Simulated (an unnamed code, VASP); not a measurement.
## Two plane-wave programs on GaAs

Contents of POSCAR:

```
GaAs
1.0
    0.0000000000      2.8897467974      2.8897467974
    2.8897467974      0.0000000000      2.8897467974
    2.8897467974      2.8897467974      0.0000000000
Ga As
1 1
Direct
    0.0000000000      0.0000000000      0.0000000000
    0.2500000000      0.2500000000      0.2500000000
```

File INCAR.step1:

```
ALGO = Normal ; EDIFF = 1E-5
ENCUT = 560 ; GGA = PE
GGA_COMPAT = F ; ISMEAR = -1
LASPH = T ; LCHARG = F
LREAL = F ; LSORBIT = T
LWAVE = T ; MAGMOM = 0 0 0 0 0 0
NBANDS = 40 ; NELM = 200
PREC = Accurate ; SIGMA = 0.02
```

File INCAR.step2:

```
ALGO = Normal ; EDIFF = 1E-6
ENCUT = 560 ; GGA_COMPAT = F
ISIF = 2 ; ISMEAR = -1
ISTART = 1 ; LASPH = T
LCHARG = F ; LMIXTAU = T
LORBIT = 11 ; LORBMOM = T
LREAL = F ; LSORBIT = T
LWAVE = F ; MAGMOM = 0 0 0 0 0 0
METAGGA = R2SCAN ; NBANDS = 40
NELM = 200 ; PREC = Accurate
SIGMA = 0.02
```

KPOINTS

```
k-points
0
Gamma
  8 8 8
```

Input for the unnamed code:

```yaml
crystal:
  lattice:
    - [0.0, 2.8897467974, 2.8897467974]
    - [2.8897467974, 0.0, 2.8897467974]
    - [2.8897467974, 2.8897467974, 0.0]
  atoms:
    - { symbol: Ga, position: [0.0, 0.0, 0.0] }
    - { symbol: As, position: [0.25, 0.25, 0.25] }
kpoints:
  mp_grid: { grid: [8, 8, 8] }
  band_path:
    path:
      - [0.0, 0.0, 0.0]
      - [-0.5, -0.5, 0.0]
      - [-0.375, -0.375, 0.25]
      - [-0.375, 0.0, 0.375]
      - [0.0, 0.0, 0.5]
      - [-0.5, -0.25, 0.25]
    npoints: 1
hamiltonian:
  xc: r2scan
scf:
  occupations: { method: fermi_dirac, width: 0.02 }
  n_extra_bands: 8
magnetization:
  noncollinear: true
  spin_orbit: true
output:
  forces: true
  stress: true
  eigenvalues: true
```

Change from the starting cell: hydrostatic strain +2.0%.

Alike in both runs: task single point; functional r2SCAN; k mesh 8 × 8 × 8; occupations fermi-dirac, width 0.02 eV; non-collinear spin, spin-orbit coupling.

|  | VASP | unnamed code |
| --- | --- | --- |
| version | VASP 6.6.1 | unnamed code |
| potentials or method | VASP PAW PBE potentials, release 64 (Ga_d, As_d) | plane waves, PAW |
| plane-wave cutoff (eV) | 560 | 500 |
| valence electrons in the cell | 28 | 28 |

|  | VASP | unnamed code | unnamed code less VASP |
| --- | --- | --- | --- |
| pressure (GPa) | -3.7 | -3.8 | -0.05 |

VASP's potentials were made for PBE, not for r2SCAN.

Cost of the runs:

- unnamed code: 8.2 s of wall time on 1 NVIDIA H100 GPU, with 2 threads of an AMD EPYC 7R13 (Zen 3).

Each run was timed once on a host shared with other jobs, which can slow it. A time includes anything else that the run computed. The unnamed code was a development build.
